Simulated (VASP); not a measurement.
# Ca (P1) in VASP: a series of runs

Ca is run at these levels: PBEsol; tasks: single point.

Program: VASP 6.6.1. These are calculated values, not measurements. Logs are shortened: lines on timing, memory, paths and dates and some standing lists are left out, and cuts for length are marked.

### 1 The cell of the first run

The typed cell holds 7 atoms: a = 5.230 Å, b = 5.230 Å, c = 5.230 Å, α = 90.00°, β = 90.00°, γ = 90.00°.

### 2 Single point, PBEsol

INCAR reads:

```
ALGO     = Normal         # electronic algorithm
EDIFF    = 1E-6           # SCF threshold, eV
ENCUT    = 400            # plane-wave cutoff, eV
GGA      = PS             # functional
GGA_COMPAT= False        
ISIF     = 2              # what is computed and relaxed
ISMEAR   = -1             # smearing method
LASPH    = True           # aspherical terms in the spheres
LCHARG   = False          # write CHGCAR
LREAL    = False          # projectors in reciprocal space
LWAVE    = False          # write WAVECAR
NBANDS   = 44             # bands
NELM     = 120            # most SCF steps
PREC     = Accurate       # precision mode
SIGMA    = 0.05           # smearing width, eV
```

KPOINTS reads:

```
k-points
0
Gamma
  2 2 2
```

POSCAR reads:

```
Ca
1.0
    5.2300000000      0.0000000000      0.0000000000
    0.0000000000      5.2300000000      0.0000000000
    0.0000000000      0.0000000000      5.2300000000
Ca
7
Direct
    0.0290239006      0.0187202677      0.2682833652
   -0.1137011472      0.5359208413     -0.0007925430
    0.0711152964      0.4946516252      0.5362426386
    0.5215128107      0.0356715105     -0.0471409178
    0.5395499044     -0.0638915870      0.4870011472
    0.3838235182      0.5337577438      0.0114300191
    0.5686759082      0.4451697897      0.4949760994
```

Potentials or basis: VASP PAW PBE potentials, release 64 (Ca_sv).

The run is started by

```
> cat potpaw_PBE.64/Ca_sv/POTCAR > POTCAR
> mpirun -np 1 vasp_std > vasp.out
```

OUTCAR:

```text
EDIFF = 1E-6
   ENCUT = 400
   GGA = PS
   ISIF = 2
   ISMEAR = -1
   LASPH = True
   LREAL = False
   NELM = 120
   PREC = Accurate

 ion  position               nearest neighbor table
   1  0.029  0.019  0.268-   5 2.84   3 2.86   5 2.94   2 2.99   4 3.06   3 3.09   4 3.13   2 3.14

   2  0.886  0.536  0.999-   6 2.60   3 2.62   6 2.63   3 2.98   1 2.99   7 3.12   1 3.14   7 3.15

   3  0.071  0.495  0.536-   2 2.62   7 2.62   7 2.65   1 2.86   2 2.98   6 2.98   1 3.09
   4  0.522  0.036  0.953-   5 2.49   6 2.72   6 2.74   5 2.84   1 3.06   1 3.13
   5  0.540  0.936  0.487-   4 2.49   7 2.57   7 2.67   1 2.84   4 2.84   1 2.94
   6  0.384  0.534  0.011-   2 2.60   2 2.63   4 2.72   4 2.74   7 2.75   7 2.91   3 2.98
   7  0.569  0.445  0.495-   5 2.57   3 2.62   3 2.65   5 2.67   6 2.75   6 2.91   2 3.12   2 3.15

  LATTYP: Found a simple cubic cell.
 ALAT       =     5.2300000000

  Lattice vectors:

 A1 = (   5.2300000000,   0.0000000000,   0.0000000000)
 A2 = (   0.0000000000,   5.2300000000,   0.0000000000)
 A3 = (   0.0000000000,   0.0000000000,   5.2300000000)

Analysis of symmetry for initial positions (statically):
=====================================================================
 Subroutine PRICEL returns:
 Original cell was already a primitive cell.

 Routine SETGRP: Setting up the symmetry group for a
 simple cubic supercell.

 Subroutine GETGRP returns: Found  1 space group operations
 (whereof  1 operations were pure point group operations)
 out of a pool of 48 trial point group operations.

The static configuration has the point symmetry C_1 .

Analysis of symmetry for dynamics (positions and initial velocities):
=====================================================================
 Subroutine PRICEL returns:
 Original cell was already a primitive cell.

 Routine SETGRP: Setting up the symmetry group for a
 simple cubic supercell.

 Subroutine GETGRP returns: Found  1 space group operations
 (whereof  1 operations were pure point group operations)
 out of a pool of 48 trial point group operations.

The dynamic configuration has the point symmetry C_1 .

 Subroutine INISYM returns: Found  1 space group operations
 (whereof  1 operations are pure point group operations),
 and found     1 'primitive' translations

----------------------------------------------------------------------------------------

                                     Primitive cell

  volume of cell :     143.0557

  direct lattice vectors                    reciprocal lattice vectors
     5.230000000  0.000000000  0.000000000     0.191204589  0.000000000  0.000000000
     0.000000000  5.230000000  0.000000000     0.000000000  0.191204589  0.000000000
     0.000000000  0.000000000  5.230000000     0.000000000  0.000000000  0.191204589

  length of vectors
     5.230000000  5.230000000  5.230000000     0.191204589  0.191204589  0.191204589

  position of ions in fractional coordinates (direct lattice)
     0.029023901  0.018720268  0.268283365
     0.886298853  0.535920841  0.999207457
     0.071115296  0.494651625  0.536242639
     0.521512811  0.035671511  0.952859082
     0.539549904  0.936108413  0.487001147
     0.383823518  0.533757744  0.011430019
     0.568675908  0.445169790  0.494976099

  ion indices of the primitive-cell ions
   primitive index   ion index
                 1           1
                 2           2
                 3           3
                 4           4
                 5           5
                 6           6
                 7           7

----------------------------------------------------------------------------------------

 KPOINTS: k-points

Automatic generation of k-mesh.
 Grid dimensions read from file:
 generate k-points for:    2    2    2

 Generating k-lattice:

  Cartesian coordinates                     Fractional coordinates (reciprocal lattice)
     0.095602294  0.000000000  0.000000000     0.500000000  0.000000000  0.000000000
     0.000000000  0.095602294  0.000000000     0.000000000  0.500000000  0.000000000
     0.000000000  0.000000000  0.095602294     0.000000000  0.000000000  0.500000000

  Length of vectors
     0.095602294  0.095602294  0.095602294

  Shift w.r.t. Gamma in fractional coordinates (k-lattice)
     0.000000000  0.000000000  0.000000000

 Subroutine IBZKPT returns following result:
 ===========================================

 Found      8 irreducible k-points:

 Following reciprocal coordinates:
            Coordinates               Weight
  0.000000  0.000000  0.000000      1.000000
  0.500000  0.000000  0.000000      1.000000
  0.000000  0.500000  0.000000      1.000000
  0.000000  0.000000  0.500000      1.000000
  0.500000  0.500000  0.000000      1.000000
  0.000000  0.500000  0.500000      1.000000
  0.500000  0.000000  0.500000      1.000000
  0.500000  0.500000  0.500000      1.000000
   k-points           NKPTS =      8   k-points in BZ     NKDIM =      8   number of bands    NBANDS=     44
   number of dos      NEDOS =    301   number of ions     NIONS =      7
   total plane-waves  NPLWV =  46656
   dimension x,y,z NGX =    36 NGY =   36 NGZ =   36
   dimension x,y,z NGXF=    72 NGYF=   72 NGZF=   72
   ions per type =               7
   NGX,Y,Z   is equivalent  to a cutoff of  11.44, 11.44, 11.44 a.u.
   NGXF,Y,Z  is equivalent  to a cutoff of  22.89, 22.89, 22.89 a.u.
 SYSTEM =  unknown system
   PREC   = accura    normal or accurate (medium, high low for compatibility)
   ISTART =      0    job   : 0-new  1-cont  2-samecut
   ICHARG =      2    charge: 1-file 2-atom 10-const
   ISPIN  =      1    spin polarized calculation?
   LNONCOLLINEAR =      F non collinear calculations
   LSORBIT =      F    spin-orbit coupling
   LASPH  =      T    aspherical Exc in radial PAW
   ENCUT  =  400.0 eV  29.40 Ry    5.42 a.u.   8.53  8.53  8.53*2*pi/ulx,y,z
   NELM   =    120;   NELMIN=  2; NELMDL= -5     # of ELM steps
   EDIFF  = 0.1E-05   stopping-criterion for ELM
   LREAL  =      F    real-space projection
   EDIFFG = 0.1E-04   stopping-criterion for IOM
   NSW    =      0    number of steps for IOM
   IBRION =     -1    ionic relax: 0-MD 1-quasi-New 2-CG
   NFREE  =      0    steps in history (QN), initial steepest desc. (CG)
   ISIF   =      2    stress and relaxation
   ISYM   =      2    0-nonsym 1-usesym 2-fastsym
   POTIM  = 0.5000    time-step for ionic-motion
   TEBEG  =    0.0;   TEEND  =   0.0 temperature during run
   PSTRESS=    0.0 pullay stress
   NELECT =      70.0000    total number of electrons
   NUPDOWN=      -1.0000    fix difference up-down
   EMIN   =  10.00;   EMAX   =-10.00  energy-range for DOS
   EFERMI =   0.00;   METHOD = LEGACY
   ISMEAR =    -1;   SIGMA  =   0.05  broadening in eV -4-tet -1-fermi 0-gaus
   EFERMI_NEDOS =   21; number of points for ismear=-14 and -15
   IALGO  =     38    algorithm
   IMIX   =      4    mixing-type and parameters
     AMIX     =   0.40;   BMIX     =  1.00
     AMIX_MAG =   1.60;   BMIX_MAG =  1.00
  volume/ion in A,a.u.               =      20.44       137.91
  Fermi-wavevector in a.u.,A,eV,Ry     =   1.290048  2.437837 22.643135  1.664223
  Thomas-Fermi vector in A             =   2.421903
   LORBIT       =      0    0 simple, 1 ext, 2 COOP (PROOUT), +10 PAW based schemes
   GGA     = PS    functional components
   LHFCALC =     F    Hartree Fock is set to
   AEXX    =    0.0000 exact exchange contribution
   IVDW    =     0    specifies the selected vdW correction
   LEPSILON=     F    determine dielectric tensor
   LRPA    =     F    only Hartree local field effects (RPA)
 non-spin polarized calculation
  energy-cutoff  :      400.00
  volume of cell :      143.06
 maximum number of plane-waves:      2624
 NGX is ok and might be reduce to    36

 number of electron      69.9999997 magnetization

 Free energy of the ion-electron system (eV)
  ---------------------------------------------------
  ext. energy  EPLUGINS =         0.00000000
  ---------------------------------------------------
  free energy    TOTEN  =        -2.94784119 eV

  energy without entropy =       -2.91907925  energy(sigma->0) =       -2.93346022

 E-fermi :   5.2581     XC(G=0): -10.4606

 val. band max:        5.2545884689   @ k =   0.0000   0.5000   0.0000
 cond. band min:       5.4905611835   @ k =   0.5000   0.0000   0.0000
 fundamental gap:      0.2359727146
 Fermi energy:         5.2581389194

 k-point     1 :       0.0000    0.0000    0.0000
  band No.  band energies     occupation
      1     -35.6041      2.00000
      2     -35.3247      2.00000
      3     -35.3222      2.00000
      4     -35.1462      2.00000
      5     -34.9645      2.00000
      6     -34.8078      2.00000
[... 36 lines left out ...]
     43       7.2079      0.00000
     44       7.3739      0.00000

 k-point     2 :       0.5000    0.0000    0.0000
  band No.  band energies     occupation
      1     -35.4746      2.00000
      2     -35.4299      2.00000
      3     -35.2464      2.00000
      4     -35.0541      2.00000
      5     -35.0059      2.00000
      6     -34.9350      2.00000
[... 36 lines left out ...]
     43       7.1250      0.00000
     44       7.2442      0.00000

 k-point     3 :       0.0000    0.5000    0.0000
  band No.  band energies     occupation
      1     -35.4730      2.00000
      2     -35.4436      2.00000
      3     -35.2954      2.00000
      4     -35.0961      2.00000
      5     -34.9556      2.00000
      6     -34.8483      2.00000
[... 224 lines left out ...]
     43       7.4032      0.00000
     44       7.5757      0.00000

 k-point     8 :       0.5000    0.5000    0.5000
  band No.  band energies     occupation
      1     -35.3805      2.00000
      2     -35.2959      2.00000
      3     -35.2344      2.00000
      4     -35.0621      2.00000
      5     -35.0584      2.00000
      6     -34.9615      2.00000
[... 36 lines left out ...]
     43       7.5602      0.00000
     44       7.7880      0.00000

------------------------ aborting loop because EDIFF is reached ----------------------------------------

  FORCE on cell =-STRESS in cart. coord.  units (eV):
  Direction    XX          YY          ZZ          XY          YZ          ZX
  --------------------------------------------------------------------------------------
  -------------------------------------------------------------------------------------
  Total       29.0044576     24.8867666     28.0364052     -0.0230175      0.5830265     -0.3658452
  in kB      324.8405705    278.7237596    313.9986958     -0.2577885      6.5297086     -4.0973482
  external PRESSURE =     305.8543420 kB  Pullay stress =       0.0000000 kB

 VOLUME and BASIS-vectors are now :
 -----------------------------------------------------------------------------
  energy-cutoff  :      400.00
  volume of cell :      143.06
      direct lattice vectors                 reciprocal lattice vectors
     5.230000000  0.000000000  0.000000000     0.191204589  0.000000000  0.000000000
     0.000000000  5.230000000  0.000000000     0.000000000  0.191204589  0.000000000
     0.000000000  0.000000000  5.230000000     0.000000000  0.000000000  0.191204589

 POSITION                                       TOTAL-FORCE (eV/Angst)
 -----------------------------------------------------------------------------------
      0.15180      0.09791      1.40312         0.066399      0.014427     -0.078577
      4.63534      2.80287      5.22586        -0.078193      0.042248      0.072344
      0.37193      2.58703      2.80455        -0.040077     -0.062437      0.014438
      2.72751      0.18656      4.98345         0.066263     -0.021254      0.035515
      2.82185      4.89585      2.54702         0.065698      0.066687     -0.040817
      2.00740      2.79155      0.05978        -0.043779     -0.033202     -0.006263
      2.97417      2.32824      2.58872        -0.036311     -0.006468      0.003360
 -----------------------------------------------------------------------------------
    total drift:                                0.000684      0.000061      0.000432

  FREE ENERGIE OF THE ION-ELECTRON SYSTEM (eV)
  ---------------------------------------------------
  free  energy   TOTEN  =        -2.9478411907 eV

  energy  without entropy=       -2.9190792511  energy(sigma->0) =       -2.93346022
```

Wall time 34 s (1 thread of Intel Xeon (Emerald Rapids), shared host); peak memory 0.2 GiB.

What came out:

```yaml
Free_energy: -2.9478 eV
Pressure: 30.6 GPa
Largest_force: 0.115 eV/Å
Band_gap_on_the_k_mesh: zero (bands 35 and 36 overlap by 0.81 eV)
```

Forces on the atoms (eV/Å):
```
Ca   0.066  0.014 -0.079
Ca  -0.078  0.042  0.072
Ca  -0.040 -0.062  0.014
Ca   0.066 -0.021  0.036
Ca   0.066  0.067 -0.041
Ca  -0.044 -0.033 -0.006
Ca  -0.036 -0.006  0.003
```

Stress tensor (GPa, compression positive):
```
32.48 -0.03 -0.41
-0.03 27.87  0.65
-0.41  0.65 31.40
```

Caveat: the k points lie up to 0.60 Å⁻¹ apart, too coarse for converged energies and pressures of a metal; the PAW data sets were made with another functional, which shifts forces and pressure a little.

### 3 Single point, PBEsol

INCAR reads:

```
  PREC = Accurate
  ENCUT = 400
  EDIFF = 1E-6
  ISMEAR = -1
  SIGMA = 0.05
  LREAL = False
  LASPH = True
  NELM = 120
  ALGO = Normal
  ISIF = 2
  LWAVE = False
  LCHARG = False
  GGA = PS
  NBANDS = 44
  GGA_COMPAT = False
```

KPOINTS reads:

```
Automatic mesh
0
Gamma
  2 2 2
```

POSCAR reads:

```
Ca
1.0
    5.2300000000      0.0000000000      0.0000000000
    0.0000000000      5.2300000000      0.0000000000
    0.0000000000      0.0000000000      5.2300000000
Ca
7
Direct
   -0.0334869981     -0.0318896750      0.2326108987
   -0.0658170172      0.4841770554     -0.0290673040
    0.1137864245      0.4615826004      0.5079996176
    0.4584476099      0.0788456979      0.0340684512
    0.4727697897     -0.0330321224      0.5680168260
    0.4378382409      0.5748420650      0.0188116635
    0.6164619503      0.4654743786      0.5008933078
```

Potentials or basis: VASP PAW PBE potentials, release 64 (Ca_sv).

The run is started by

```
> cat potpaw_PBE.64/Ca_sv/POTCAR > POTCAR
> mpirun -np 1 vasp_std > vasp.out
```

It took 41 s on 1 thread of Intel Xeon 8481C, shared host; peak memory 0.2 GiB.

The run converged. Its results:

```
Free energy            : -2.9325 eV
Pressure               : 30.8 GPa
Largest force          : 0.131 eV/Å
Band gap on the k mesh : zero (bands 35 and 36 overlap by 0.77 eV)
```

Forces on the atoms (eV/Å):
```
Ca  -0.066  0.053  0.100
Ca   0.078  0.076 -0.034
Ca   0.055 -0.028 -0.026
Ca  -0.084 -0.047  0.052
Ca  -0.074  0.002 -0.084
Ca   0.045 -0.098  0.004
Ca   0.046  0.042 -0.012
```

Stress tensor (GPa, compression positive):
```
32.34  0.07 -0.44
 0.07 28.27  0.05
-0.44  0.05 31.68
```

Levels at points of the mesh, in eV from the Fermi level:
```tsv
k point	band 31	band 32	band 33	band 34	band 35	band 36	band 37	band 38	band 39	band 40
(0.00, 0.00, 0.00)	-1.13	-0.74	-0.63	-0.33	-0.13	0.41	0.75	1.01	1.26	1.31
(0.50, 0.00, 0.00)	-1.13	-0.83	-0.65	0.09	0.32	0.46	0.67	0.75	1.30	1.46
(0.00, 0.50, 0.00)	-1.05	-0.76	-0.66	-0.24	-0.09	0.04	0.45	0.66	1.39	1.47
(0.00, 0.00, 0.50)	-1.11	-1.00	-0.79	-0.52	-0.48	-0.04	0.71	1.09	1.12	1.21
(0.50, 0.50, 0.00)	-1.37	-1.21	-1.06	-0.32	0.25	0.57	0.68	0.80	1.07	1.30
(0.00, 0.50, 0.50)	-1.40	-1.20	-0.91	-0.75	-0.69	-0.23	0.72	0.90	1.29	1.38
(0.50, 0.00, 0.50)	-1.39	-1.15	-0.83	-0.63	-0.50	0.12	0.49	0.88	1.18	1.36
(0.50, 0.50, 0.50)	-0.99	-0.95	-0.89	-0.64	-0.49	-0.45	0.95	0.98	1.31	1.46
```

Caveat: the k points lie up to 0.60 Å⁻¹ apart, too coarse for converged energies and pressures of a metal; the PAW data sets were made with another functional, which shifts forces and pressure a little.

The gap in the log of VASP goes by the Fermi energy; the results here count the filled bands.